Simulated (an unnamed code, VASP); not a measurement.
Two plane-wave programs on Mo

```
CELL_PARAMETERS angstrom
2.77654 0.00000 0.00000
-1.38827 2.40456 0.00000
0.00000 0.00000 2.63184
ATOMIC_POSITIONS crystal
Mo 0.00000 0.00000 0.50000
```

Change from the starting cell: strain +0.015 along x and y, +0.030 along z, atoms carried along.

Alike in both runs: task single point; functional r2SCAN; k mesh 18 × 18 × 18; occupations gaussian, width 0.15 eV; no spin polarisation.

|  | VASP | unnamed code |
| --- | --- | --- |
| version | VASP 6.6.1 | unnamed code |
| potentials or method | VASP PAW PBE potentials, release 64 (Mo_sv) | scalar-relativistic, plane waves, PAW |
| plane-wave cutoff (eV) | 520 | 500 |
| valence electrons in the cell | 14 | 14 |

VASP gave:

```
gap on the k mesh at the Fermi level (eV)                     : none
pressure (GPa)                                                : -10.2
traceless stress, the component that is largest in VASP (GPa) : -5.84
```

Estimate the unnamed code's values.

gap on the k mesh at the Fermi level (eV): none; pressure (GPa): -11.0; traceless stress, the component that is largest in VASP (GPa): -5.87.

VASP's potentials were made for PBE, not for r2SCAN. A gap of «none» marks a metal or a gap that the smearing closes.

Time and hardware:

|  | VASP | unnamed code |
| --- | --- | --- |
| wall time | not given | 14 s |
| run on | 1 core | 1 thread |
| processor | Intel Xeon 6975P-C (Granite Rapids) | AMD EPYC 7R43 (Zen 3) |
| launch command | `mpirun -np 1 vasp_std > vasp.out` | `dft run input.yaml --threads 1 --pin off --max-ram 2560MiB --backend cpu --events-out ev --progress --plain --runs-dir out` |

Each run was timed once on a shared host, so it is rough. A run may also have computed things that aren't shown. The unnamed code was a development build.
